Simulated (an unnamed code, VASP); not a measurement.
# Two plane-wave programs on Si2Ni

INCAR

```
ALGO     = Normal         # electronic algorithm
EDIFF    = 1E-6           # SCF threshold, eV
ENCUT    = 600            # plane-wave cutoff, eV
GGA      = PS             # functional
GGA_COMPAT= False        
ISIF     = 2              # what is computed and relaxed
ISMEAR   = 0              # smearing method
LASPH    = True           # aspherical terms in the spheres
LCHARG   = True           # write CHGCAR
LELF     = True           # ELF
LREAL    = False          # projectors in reciprocal space
LVHAR    = True         
LWAVE    = False          # write WAVECAR
NBANDS   = 16             # bands
NELM     = 120            # most SCF steps
PREC     = Accurate       # precision mode
SIGMA    = 0.1            # smearing width, eV
```

KPOINTS

```
k-points
0
Gamma
  6 6 6
```

POSCAR

```
Si2Ni
1.0
    0.0000000000      2.6931550407      2.6931550407
    2.6931550407      0.0000000000      2.6931550407
    2.6931550407      2.6931550407      0.0000000000
Si Ni
2 1
Direct
    0.2500000000      0.2500000000      0.2500000000
    0.7500000000      0.7500000000      0.7500000000
    0.0000000000      0.0000000000      0.0000000000
```

Input for the unnamed code:

```yaml
crystal:
  lattice:
    - [0.0, 2.6931550407, 2.6931550407]
    - [2.6931550407, 0.0, 2.6931550407]
    - [2.6931550407, 2.6931550407, 0.0]
  atoms:
    - { symbol: Si, position: [0.25, 0.25, 0.25] }
    - { symbol: Si, position: [0.75, 0.75, 0.75] }
    - { symbol: Ni, position: [0.0, 0.0, 0.0] }
basis:
  ecutwfc: 420
kpoints:
  mp_grid: { grid: [6, 6, 6] }
hamiltonian:
  xc: pbesol
scf:
  occupations: { method: gaussian, width: 0.1 }
  mixing: { beta: 0.51, ndim: 12, preconditioner: kerker, q_tf: 2.0 }
  initial_density: { chi_scale: 0, normalization: atom }
  convergence: { dr2_threshold: "1e-11 eV" }
  max_iter: 89
output:
  forces: true
  stress: true
  eigenvalues: true
```

Alike in both runs: task single point; functional PBEsol; k mesh 6 × 6 × 6; occupations gaussian, width 0.1 eV; no spin polarisation.

|  | VASP | unnamed code |
| --- | --- | --- |
| version | VASP 6.6.1 | unnamed code |
| potentials or method | VASP PAW PBE potentials, release 64 (Si, Ni) | scalar-relativistic, plane waves, PAW |
| plane-wave cutoff (eV) | 600 | 420 |
| valence electrons in the cell | 18 | 26 |

|  | VASP | unnamed code | unnamed code less VASP |
| --- | --- | --- | --- |
| gap on the k mesh at the Fermi level (eV) | none | none | - |
| pressure (GPa) | 1.0 | 0.9 | -0.09 |

VASP's potentials were made for PBE, not for PBEsol. A gap of «none» marks a metal or a gap that the smearing closes. VASP's potentials hold 18 valence electrons a cell and the unnamed code's 26, so a difference there can come from the potentials and not from the codes.

Run times:

|  | unnamed code | VASP |
| --- | --- | --- |
| wall time | 2.9 s | not given |
| run on | 1 thread | 1 core |
| processor | not recorded | Intel Xeon Platinum 8259CL (Skylake/Cascade Lake) |
| launch command | `dft run input.yaml --threads 1 --pin off --max-ram 1331MiB --backend cpu --events-out ev --progress --plain --runs-dir out` | `mpirun -np 1 vasp_std > vasp.out` |

Each time is that of a single run on a shared host, so it is rough. A run may also have computed things that aren't shown. The unnamed code was a development build. These times show the scale of the cost.
